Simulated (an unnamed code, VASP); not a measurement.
## One calculation of MgS, two programs

```xyz
2
Lattice="0.0000 2.6132 2.6015 2.6132 0.0000 2.6015 2.6132 2.6132 0.0000" Properties=species:S:1:pos:R:3 pbc="T T T"
Mg    0.0000    0.0000    0.0000
S     2.6132    2.6132    2.6015
```

Change from the starting cell: biaxial_xy strain +0.5%.

Alike in both runs: task single point; functional HSE06; k mesh 6 × 6 × 6; no spin polarisation.

|  | VASP | unnamed code |
| --- | --- | --- |
| version | VASP 6.6.1 | unnamed code |
| potentials or method | VASP PAW PBE potentials, release 64 (Mg, S) | plane waves, PAW |
| plane-wave cutoff (eV) | 520 | 420 |
| occupations | gaussian, width 0.01 eV | fixed |
| valence electrons in the cell | 8 | 16 |

```csv
,VASP,unnamed code,unnamed code less VASP
gap on the k mesh at the Fermi level (eV),3.71,3.76,+0.053
pressure (GPa),-1.4,-1.1,+0.31
"traceless stress, the component that is largest in VASP (GPa)",0.29,0.30,+0.003
```

VASP's potentials hold 8 valence electrons a cell and the unnamed code's 16, so a difference there can come from the potentials and not from the codes. The unnamed code's warnings: stress exchange threshold loose, stress scf threshold loose.

Cost of the runs:

|  | VASP | unnamed code |
| --- | --- | --- |
| wall time | not given | 26 s |
| run on | 1 core | 4 threads |
| processor | Intel Xeon Platinum 8488C (Sapphire Rapids) | not recorded |
| launch command | `mpirun -np 1 vasp_std > vasp.out` | `dft run input.yaml --threads 4 --pin off --max-ram 3686MiB --backend cpu --events-out ev --progress --plain --runs-dir out` |

Each time is that of a single run on a host shared with other jobs, which can slow it. A time includes anything else that the run computed. The unnamed code was a development build. These times show the scale of the cost.
